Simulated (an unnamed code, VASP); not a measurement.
Pb: VASP beside the unnamed code

```
Pb
1.0
     4.88926    0.00000    0.00000
    -2.44463    4.23422    0.00000
     0.00000    0.00000    8.00923
Pb
4
Direct
  0.33333 0.66667 0.06213
  0.66667 0.33333 0.56213
  0.33333 0.66667 0.43787
  0.66667 0.33333 0.93787
```

Alike in both runs: functional r2SCAN; k mesh 6 × 6 × 4; occupations gaussian, width 0.1 eV; no spin polarisation.

The unnamed code relaxed the structure, and its values are those at the end. VASP's run is a single point on that final structure, the one shown.

```csv
,VASP,unnamed code
version,VASP 6.6.1,unnamed code
potentials or method,"VASP PAW PBE potentials, release 64 (Pb_d)","scalar-relativistic, plane waves, PAW"
plane-wave cutoff (eV),550,500
valence electrons in the cell,56,56
```

|  | VASP | unnamed code | unnamed code less VASP |
| --- | --- | --- | --- |
| gap on the k mesh at the Fermi level (eV) | none | none | - |
| pressure (GPa) | 0.4 | 0.4 | 0.00 |

VASP's potentials were made for PBE, not for r2SCAN. A gap of «none» marks a metal or a gap that the smearing closes.

Neither program's run includes spin-orbit coupling.

How long it took:

|  | VASP | unnamed code |
| --- | --- | --- |
| wall time | not given | 45 s |
| run on | 1 core | 1 thread |
| processor | virtual AMD Turin | Arm Neoverse V2 |
| launch command | `mpirun -np 1 vasp_std > vasp.out` | `dft run input.yaml --threads 1 --pin off --max-ram 2560MiB --backend cpu --events-out ev --progress --plain --runs-dir out` |

Each run was timed once on a shared host, so it is rough. The unnamed code's time covers its whole relaxation, of 4 steps. The unnamed code was a development build. These times show the scale of the cost.
